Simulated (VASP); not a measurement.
Crystal: HfO2.

```
Hf O
1.0
     5.18535    0.00000    0.00000
     0.00000    5.25394    0.00000
    -0.86996    0.00000    5.28248
Hf O
4 8
Direct
  0.27550 0.46030 0.70800
  0.72450 0.96030 0.79200
  0.72450 0.53970 0.29200
  0.27550 0.03970 0.20800
  0.07420 0.16840 0.84670
  0.92580 0.66840 0.65330
  0.92580 0.83160 0.15330
  0.07420 0.33160 0.34670
  0.44870 0.74190 0.98010
  0.55130 0.24190 0.51990
  0.55130 0.25810 0.01990
  0.44870 0.75810 0.48010
```

Base run:

```yaml
Program: VASP 6.6.1
Functional: RPBE
Dispersion: D4
Potentials_or_basis: VASP PAW PBE potentials, release 64 (Hf_pv, O)
Cutoff: 520 eV
k_mesh: 5 × 5 × 5
Occupations: fermi-dirac, width 0.05 eV
Spin: no spin polarisation
```

Its results: band gap on the k mesh 4.11 eV (least direct gap 4.18 eV); pressure -8.3 GPa; largest force 0.370 eV/Å.

Question: The run is repeated on the same cell with these changes: functional from RPBE to PBE exchange alone; dispersion from D4 to none. What comes out?

Answer: Band gap on the k mesh 4.13 eV (least direct gap 4.19 eV); pressure 12.7 GPa; largest force 0.466 eV/Å.

Several settings changed at once.

Caveats: spin-orbit coupling is left out, which moves the levels of the heavy elements; the cell stands under tension (at least some runs); the PAW data sets were made with another functional, which shifts forces and pressure a little (at least some runs); the cell stands under pressure (at least some runs).

A k mesh can miss the band edges.

Of two timed runs behind this (inputs of 12 atoms), the shorter needed 4.2 min of wall time and the longer 4.9 min, on one MPI rank of Intel Xeon Platinum 8259CL (Skylake/Cascade Lake) or Intel Xeon Platinum 8559C (Emerald Rapids). For example: RPBE+D4 single point, 4.2 min. Launch command: `mpirun -np 1 vasp_std > vasp.out`. The hosts were shared with other jobs.
